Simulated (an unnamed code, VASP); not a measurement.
# One calculation of InSe2, two programs

```
CELL_PARAMETERS angstrom
3.83262 0.00000 0.00000
0.00000 3.83262 0.00000
0.00000 0.00000 9.33914
ATOMIC_POSITIONS crystal
In 0.04144 0.50000 0.70513
In 0.54144 0.00000 0.29487
Se 0.03368 0.50000 0.36700
Se 0.53368 0.00000 0.63300
Se 0.90607 0.00000 0.98073
Se 0.40607 0.50000 0.01927
```

Change from the starting cell: mode 1 frozen in at -0.180 Å and mode 2 at -0.360 Å (largest displacements).

Alike in both runs: task single point; functional PBEsol; k mesh 10 × 10 × 4; occupations gaussian, width 0.15 eV; no spin polarisation.

|  | VASP | unnamed code |
| --- | --- | --- |
| version | VASP 6.6.1 | unnamed code |
| potentials or method | VASP PAW PBE potentials, release 64 (In_d, Se), cutoff 500 eV | scalar-relativistic, plane waves, PAW |
| valence electrons in the cell | 50 | 90 |

```tsv
	VASP	unnamed code	unnamed code less VASP
gap on the k mesh at the Fermi level (eV)	none	none	-
pressure (GPa)	0.2	0.1	-0.09
traceless stress, the component that is largest in VASP (GPa)	-0.54	-0.57	-0.024
rms of the force components (eV/Å)	0.130	0.131	+0.0004
```

VASP's potentials were made for PBE, not for PBEsol, and the unnamed code warns of the same on its side. Atom by atom the forces differ by 0.001 eV/Å (rms over components). A gap of «none» marks a metal or a gap that the smearing closes. VASP's potentials hold 50 valence electrons a cell and the unnamed code's 90, so a difference there can come from the potentials and not from the codes.

Cost of the runs:

|  | VASP | unnamed code |
| --- | --- | --- |
| wall time | not given | 24 s |
| run on | 1 core | 4 threads |
| processor | virtual AMD Turin | Arm Neoverse V2 |
| launch command | `mpirun -np 1 vasp_std > vasp.out` | `dft run input.yaml --threads 4 --pin off --max-ram 8192MiB --backend cpu --events-out ev --progress --plain --runs-dir out` |

Each run was timed once on a shared host, so it is rough. A run may also have computed things that aren't shown. The unnamed code was a development build.
